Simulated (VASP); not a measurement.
Input of a VASP 6.6.1 run:

INCAR

```
PREC = Accurate
ENCUT = 520
EDIFF = 1E-7
ISMEAR = 0
SIGMA = 0.1
LREAL = F
LASPH = T
NELM = 80
ALGO = Normal
ISIF = 2
LWAVE = F
LCHARG = T
GGA = PE
LELF = T
LVHAR = T
NBANDS = 15
```

Contents of KPOINTS:

```
Automatic mesh
0
Gamma
  21 21 12
```

File POSCAR:

```
Fe
1.0
    2.3556635941      0.0000000000      0.0000000000
   -1.1778317970      2.0400645153      0.0000000000
    0.0000000000      0.0000000000      3.7350420453
Fe
2
Direct
    0.3333333333      0.6666666667      0.2500000000
    0.6666666667      0.3333333333      0.7500000000
```

Potentials or basis: VASP PAW PBE potentials, release 64 (Fe).

Launch:

```sh
$ cat potpaw_PBE.64/Fe/POTCAR > POTCAR
$ mpirun -np 1 vasp_std > vasp.out
```

**Question.** Estimate the pressure.

**Answer.** 48.5 GPa.

**Question.** Estimate the band gap on the k mesh.

**Answer.** Zero (band 8 reaches 9.54 eV, above the bottom of band 9 at 7.28 eV).

Stress tensor (GPa, compression positive):
```
48.60  0.00  0.00
 0.00 48.60  0.00
 0.00  0.00 48.38
```

Caveat: the run has no spin polarisation. Spin polarisation is off, so any magnetic state and its effect on volume and gap are missing.

Run time: the PBE single point behind this (2 atoms in its input) needed 45 s (wall time) on one MPI rank of Intel Xeon 6975P-C (Granite Rapids). The host was shared with other jobs.
